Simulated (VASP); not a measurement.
# InSbSe (an interface model) in VASP: single point with r2SCAN+rVV10

Aim: the single point of InSbSe (an interface model) with r2SCAN+rVV10.

All numbers are computed with VASP 6.6.1; they aren't measurements. Logs are shortened: lines on timing, memory, paths and dates and some standing lists are left out, and cuts for length are marked.

## Step 1: The cell of the first run

The cell holds layers of an interface, 6 atoms: a = 4.039 Å, b = 4.039 Å, c = 25.210 Å, α = 90.00°, β = 90.00°, γ = 120.00°.

## Step 2: Single point, r2SCAN+rVV10

The input, POSCAR:

```
InSbSe
1.0
    4.0388239968      0.0000000000      0.0000000000
   -2.0194119984      3.4977241827      0.0000000000
    0.0000000000      0.0000000000     25.2100000000
Se In Sb
2 2 2
Direct
    0.6666666667      0.3333333333      0.2980088984
    0.6666666667      0.3333333333      0.5085419996
    0.3333333333      0.6666666667      0.3478494405
    0.3333333333      0.6666666667      0.4584613355
    0.3333333333      0.6666666667      0.6385612943
    0.6666666667      0.3333333333      0.7033568809
```

The input, INCAR.step1:

```
SYSTEM = InSbSe
ALGO     = Normal         ! electronic algorithm
DIPOL    = 0.5 0.5 0.492
EDIFF    = 1E-5           ! SCF threshold, eV
ENCUT    = 440            ! plane-wave cutoff, eV
GGA      = PE             ! functional
GGA_COMPAT= .FALSE.      
IDIPOL   = 3            
ISMEAR   = 0              ! smearing method
LASPH    = .TRUE.         ! aspherical terms in the spheres
LCHARG   = .FALSE.        ! write CHGCAR
LDIPOL   = .TRUE.       
LREAL    = .FALSE.        ! projectors in reciprocal space
LWAVE    = .TRUE.         ! write WAVECAR
NBANDS   = 33             ! bands
NELM     = 120            ! most SCF steps
NELMDL   = -8           
PREC     = Accurate       ! precision mode
SIGMA    = 0.04           ! smearing width, eV
```

The input, INCAR.step2:

```
SYSTEM = InSbSe
ALGO     = Normal         ! electronic algorithm
BPARAM   = 11.95        
CPARAM   = 0.0093       
DIPOL    = 0.5 0.5 0.492
EDIFF    = 1E-6           ! SCF threshold, eV
ENCUT    = 440            ! plane-wave cutoff, eV
GGA_COMPAT= .FALSE.      
IDIPOL   = 3            
ISIF     = 2              ! what is computed and relaxed
ISMEAR   = 0              ! smearing method
ISTART   = 1            
IVDW_NL  = 2            
LASPH    = .TRUE.         ! aspherical terms in the spheres
LCHARG   = .TRUE.         ! write CHGCAR
LDIPOL   = .TRUE.       
LELF     = .TRUE.         ! ELF
LMIXTAU  = .TRUE.       
LREAL    = .FALSE.        ! projectors in reciprocal space
LUSE_VDW = .TRUE.       
LVACPOTAV= .TRUE.       
LVHAR    = .TRUE.       
LWAVE    = .FALSE.        ! write WAVECAR
METAGGA  = R2SCAN         ! meta-GGA
NBANDS   = 33             ! bands
NELM     = 120            ! most SCF steps
PREC     = Accurate       ! precision mode
SIGMA    = 0.04           ! smearing width, eV
```

The input, KPOINTS:

```
k-points
0
G
  12 12 1
  0 0 0
```

Potentials or basis: VASP PAW PBE potentials, release 64 (Se, In_d, Sb).

Launch:

```
$ cat potpaw_PBE.64/Se/POTCAR potpaw_PBE.64/In_d/POTCAR potpaw_PBE.64/Sb/POTCAR > POTCAR
$ cp INCAR.step1 INCAR
$ mpirun -np 1 vasp_std > vasp.out
$ cp INCAR.step2 INCAR
$ mpirun -np 1 vasp_std > vasp.out
```

OUTCAR:

```text
SYSTEM = InSbSe
   BPARAM = 11.95
   EDIFF = 1E-6
   ENCUT = 440
   ISIF = 2
   ISMEAR = 0
   ISTART = 1
   IVDW_NL = 2
   LASPH = .TRUE.
   LREAL = .FALSE.
   METAGGA = R2SCAN
   NELM = 120
   PREC = Accurate

 ion  position               nearest neighbor table
   1  0.667  0.333  0.298-   3 2.65   3 2.65   3 2.65
   2  0.667  0.333  0.509-   4 2.65   4 2.65   4 2.65
   3  0.333  0.667  0.348-   1 2.65   1 2.65   1 2.65   4 2.79
   4  0.333  0.667  0.458-   2 2.65   2 2.65   2 2.65   3 2.79
   5  0.333  0.667  0.639-   6 2.85   6 2.85   6 2.85
   6  0.667  0.333  0.703-   5 2.85   5 2.85   5 2.85

  LATTYP: Found a hexagonal cell.
 ALAT       =     4.0388239968
 C/A-ratio  =     6.2419159686

  Lattice vectors:

 A1 = (   4.0388239968,   0.0000000000,   0.0000000000)
 A2 = (  -2.0194119984,   3.4977241827,   0.0000000000)
 A3 = (   0.0000000000,   0.0000000000,  25.2100000000)

Analysis of symmetry for initial positions (statically):
=====================================================================
 Subroutine PRICEL returns:
 Original cell was already a primitive cell.

 Routine SETGRP: Setting up the symmetry group for a
 hexagonal supercell.

 Subroutine GETGRP returns: Found  6 space group operations
 (whereof  6 operations were pure point group operations)
 out of a pool of 24 trial point group operations.

The static configuration has the point symmetry C_3v.

Analysis of symmetry for dynamics (positions and initial velocities):
=====================================================================
 Subroutine PRICEL returns:
 Original cell was already a primitive cell.

 Routine SETGRP: Setting up the symmetry group for a
 hexagonal supercell.

 Subroutine GETGRP returns: Found  6 space group operations
 (whereof  6 operations were pure point group operations)
 out of a pool of 24 trial point group operations.

The dynamic configuration has the point symmetry C_3v.

 Subroutine INISYM returns: Found  6 space group operations
 (whereof  6 operations are pure point group operations),
 and found     1 'primitive' translations

----------------------------------------------------------------------------------------

                                     Primitive cell

  volume of cell :     356.1339

  direct lattice vectors                    reciprocal lattice vectors
     4.038823997  0.000000000  0.000000000     0.247596825  0.142950094  0.000000000
    -2.019411998  3.497724183  0.000000000     0.000000000  0.285900188  0.000000000
     0.000000000  0.000000000 25.210000000     0.000000000  0.000000000  0.039666799

  length of vectors
     4.038823997  4.038823997 25.210000000     0.285900188  0.285900188  0.039666799

  position of ions in fractional coordinates (direct lattice)
     0.666666667  0.333333333  0.298008898
     0.666666667  0.333333333  0.508542000
     0.333333333  0.666666667  0.347849440
     0.333333333  0.666666667  0.458461335
     0.333333333  0.666666667  0.638561294
     0.666666667  0.333333333  0.703356881

  ion indices of the primitive-cell ions
   primitive index   ion index
                 1           1
                 2           2
                 3           3
                 4           4
                 5           5
                 6           6

----------------------------------------------------------------------------------------

 KPOINTS: k-points

Automatic generation of k-mesh.
 Grid dimensions read from file:
 generate k-points for:   12   12    1

 Generating k-lattice:

  Cartesian coordinates                     Fractional coordinates (reciprocal lattice)
     0.020633069  0.011912508  0.000000000     0.083333333  0.000000000  0.000000000
     0.000000000  0.023825016  0.000000000     0.000000000  0.083333333  0.000000000
     0.000000000  0.000000000  0.039666799     0.000000000  0.000000000  1.000000000

  Length of vectors
     0.023825016  0.023825016  0.039666799

  Shift w.r.t. Gamma in fractional coordinates (k-lattice)
     0.000000000  0.000000000  0.000000000

 Subroutine IBZKPT returns following result:
 ===========================================

 Found     19 irreducible k-points:

 Following reciprocal coordinates:
            Coordinates               Weight
  0.000000  0.000000  0.000000      1.000000
  0.083333  0.000000  0.000000      6.000000
  0.166667 -0.000000  0.000000      6.000000
  0.250000 -0.000000  0.000000      6.000000
  0.333333 -0.000000  0.000000      6.000000
  0.416667 -0.000000  0.000000      6.000000
[... 11 lines left out ...]
  0.333333  0.250000  0.000000     12.000000
  0.333333  0.333333  0.000000      2.000000
   k-points           NKPTS =     19   k-points in BZ     NKDIM =     19   number of bands    NBANDS=     33
   number of dos      NEDOS =    301   number of ions     NIONS =      6
   total plane-waves  NPLWV = 141120
   dimension x,y,z NGX =    28 NGY =   28 NGZ =  180
   dimension x,y,z NGXF=    56 NGYF=   56 NGZF=  360
   ions per type =               2   2   2
   NGX,Y,Z   is equivalent  to a cutoff of  11.53, 11.53, 11.87 a.u.
   NGXF,Y,Z  is equivalent  to a cutoff of  23.05, 23.05, 23.74 a.u.
 SYSTEM =  InSbSe
   PREC   = accura    normal or accurate (medium, high low for compatibility)
   ISTART =      1    job   : 0-new  1-cont  2-samecut
   ICHARG =      0    charge: 1-file 2-atom 10-const
   ISPIN  =      1    spin polarized calculation?
   LNONCOLLINEAR =      F non collinear calculations
   LSORBIT =      F    spin-orbit coupling
   LASPH  =      T    aspherical Exc in radial PAW
   ENCUT  =  440.0 eV  32.34 Ry    5.69 a.u.   6.91  6.91 43.12*2*pi/ulx,y,z
   NELM   =    120;   NELMIN=  2; NELMDL=  0     # of ELM steps
   EDIFF  = 0.1E-05   stopping-criterion for ELM
   LREAL  =      F    real-space projection
[... 7 lines left out ...]
   TEBEG  =    0.0;   TEEND  =   0.0 temperature during run
   PSTRESS=    0.0 pullay stress
   NELECT =      48.0000    total number of electrons
   NUPDOWN=      -1.0000    fix difference up-down
   EMIN   =  10.00;   EMAX   =-10.00  energy-range for DOS
   EFERMI =   0.00;   METHOD = LEGACY
   ISMEAR =     0;   SIGMA  =   0.04  broadening in eV -4-tet -1-fermi 0-gaus
   EFERMI_NEDOS =   21; number of points for ismear=-14 and -15
   IALGO  =     38    algorithm
   IMIX   =      4    mixing-type and parameters
     AMIX     =   0.40;   BMIX     =  1.00
     AMIX_MAG =   1.60;   BMIX_MAG =  1.00
  volume/ion in A,a.u.               =      59.36       400.55
  Fermi-wavevector in a.u.,A,eV,Ry     =   0.839365  1.586170  9.585759  0.704533
  Thomas-Fermi vector in A             =   1.953571
   LORBIT       =      0    0 simple, 1 ext, 2 COOP (PROOUT), +10 PAW based schemes
   METAGGA = R2SCAN    functional components
   LHFCALC =     F    Hartree Fock is set to
   AEXX    =    0.0000 exact exchange contribution
   IVDW_NL    =     2    kernel type
   BPARAM     =11.9500
   IVDW    =     0    specifies the selected vdW correction
   LEPSILON=     F    determine dielectric tensor
   LRPA    =     F    only Hartree local field effects (RPA)
 non-spin polarized calculation
 Gauss-broadening in eV      SIGMA  =   0.04
  energy-cutoff  :      440.00
  volume of cell :      356.13
 maximum number of plane-waves:      7502
 NGX is ok and might be reduce to    28
   NGX = 13   NGY = 13   NGZ = 87

 number of electron      47.9999992 magnetization

 dipolmoment           0.000000      0.000000     -0.004526 electrons x Angstroem

 Free energy of the ion-electron system (eV)
  ---------------------------------------------------
  ext. energy  EPLUGINS =         0.00000000
  ---------------------------------------------------
  free energy    TOTEN  =      -126.05540648 eV

  energy without entropy =     -126.05540648  energy(sigma->0) =     -126.05540648

 E-fermi :   0.2103     XC(G=0):  -5.2516

 val. band max:       -0.0160726021   @ k =   0.0000   0.0000   0.0000
 cond. band min:       0.8829943289   @ k =   0.0000   0.0000   0.0000
 fundamental gap:      0.8990669310
 Fermi energy:         0.2102663164

 k-point     1 :       0.0000    0.0000    0.0000
  band No.  band energies     occupation
      1     -15.7460      2.00000
      2     -15.5538      2.00000
      3     -15.5538      2.00000
      4     -15.4621      2.00000
      5     -15.4621      2.00000
      6     -15.4378      2.00000
[... 25 lines left out ...]
     32       4.8538      0.00000
     33       5.0442      0.00000

 k-point     2 :       0.0833    0.0000    0.0000
  band No.  band energies     occupation
      1     -15.7469      2.00000
      2     -15.5803      2.00000
      3     -15.5523      2.00000
      4     -15.4970      2.00000
      5     -15.4573      2.00000
      6     -15.4410      2.00000
[... 25 lines left out ...]
     32       4.9238      0.00000
     33       5.0665      0.00000

 k-point     3 :       0.1667   -0.0000    0.0000
  band No.  band energies     occupation
      1     -15.7554      2.00000
      2     -15.6355      2.00000
      3     -15.5750      2.00000
      4     -15.5492      2.00000
      5     -15.4466      2.00000
      6     -15.4443      2.00000
[... 25 lines left out ...]
     32       4.5374      0.00000
     33       5.1992      0.00000

 k-point     4 :       0.2500   -0.0000    0.0000
  band No.  band energies     occupation
      1     -15.7892      2.00000
      2     -15.6725      2.00000
      3     -15.6564      2.00000
      4     -15.5469      2.00000
      5     -15.4538      2.00000
      6     -15.4264      2.00000
[... 493 lines left out ...]
     32       5.0235      0.00000
     33       5.8561      0.00000

 k-point    18 :       0.3333    0.2500    0.0000
  band No.  band energies     occupation
      1     -15.8887      2.00000
      2     -15.7879      2.00000
      3     -15.6771      2.00000
      4     -15.5654      2.00000
      5     -15.4460      2.00000
      6     -15.4047      2.00000
[... 25 lines left out ...]
     32       5.2251      0.00000
     33       6.1530      0.00000

 k-point    19 :       0.3333    0.3333    0.0000
  band No.  band energies     occupation
      1     -15.8917      2.00000
      2     -15.7925      2.00000
      3     -15.6766      2.00000
      4     -15.5686      2.00000
      5     -15.4406      2.00000
      6     -15.4078      2.00000
[... 25 lines left out ...]
     32       5.6507      0.00000
     33       6.8118      0.00000

------------------------ aborting loop because EDIFF is reached ----------------------------------------

  FORCE on cell =-STRESS in cart. coord.  units (eV):
  Direction    XX          YY          ZZ          XY          YZ          ZX
  --------------------------------------------------------------------------------------
  -------------------------------------------------------------------------------------
  Total        0.2933864      0.2933864      0.3537821      0.0000000      0.0000000      0.0000000
  in kB        1.3198885      1.3198885      1.5915968      0.0000000      0.0000000      0.0000000
  external PRESSURE =       1.4104579 kB  Pullay stress =       0.0000000 kB

 VOLUME and BASIS-vectors are now :
 -----------------------------------------------------------------------------
  energy-cutoff  :      440.00
  volume of cell :      356.13
      direct lattice vectors                 reciprocal lattice vectors
     4.038823997  0.000000000  0.000000000     0.247596825  0.142950094  0.000000000
    -2.019411998  3.497724183  0.000000000     0.000000000  0.285900188  0.000000000
     0.000000000  0.000000000 25.210000000     0.000000000  0.000000000  0.039666799

 POSITION                                       TOTAL-FORCE (eV/Angst)
 -----------------------------------------------------------------------------------
      2.01941      1.16591      7.51280        -0.000000      0.000000     -0.033309
      2.01941      1.16591     12.82034         0.000000     -0.000000      0.027612
     -0.00000      2.33182      8.76928         0.000000      0.000000      0.013163
     -0.00000      2.33182     11.55781        -0.000000      0.000000     -0.014339
     -0.00000      2.33182     16.09813         0.000000     -0.000000     -0.130900
      2.01941      1.16591     17.73163        -0.000000      0.000000      0.137774
 -----------------------------------------------------------------------------------
    total drift:                               -0.000001      0.000001     -0.002282

  FREE ENERGIE OF THE ION-ELECTRON SYSTEM (eV)
  ---------------------------------------------------
  free  energy   TOTEN  =      -126.0554064825 eV

  energy  without entropy=     -126.0554064825  energy(sigma->0) =     -126.05540648

 vacuum level on the upper side and lower side of the slab         4.996         5.054
```

Run time: 58 min. Hardware: 1 thread of Oxide Virtual Turin-like, shared host; peak memory 0.96 GiB.

Results:

```
Free energy            : -126.0554 eV
Largest force          : 0.138 eV/Å
Band gap on the k mesh : 0.90 eV
```

Forces on the atoms (eV/Å):
```
Se   0.000  0.000 -0.033
Se   0.000  0.000  0.028
In   0.000  0.000  0.013
In   0.000  0.000 -0.014
Sb   0.000  0.000 -0.131
Sb   0.000  0.000  0.138
```

Levels at points of the mesh, in eV from the valence-band top:
| k point | band 21 | band 22 | band 23 | band 24 | band 25 | band 26 | band 27 | band 28 |
| --- | --- | --- | --- | --- | --- | --- | --- | --- |
| (0.00, 0.00, 0.00) | -1.54 | -0.45 | 0.00 | 0.00 | 0.90 | 1.97 | 2.35 | 3.03 |
| (0.50, 0.00, 0.00) | -2.73 | -2.27 | -1.75 | -1.60 | 1.24 | 1.37 | 1.89 | 2.69 |

Caveat: the PAW data sets were made with another functional, which shifts forces and pressure a little; spin-orbit coupling is left out, which moves the levels of the heavy elements.
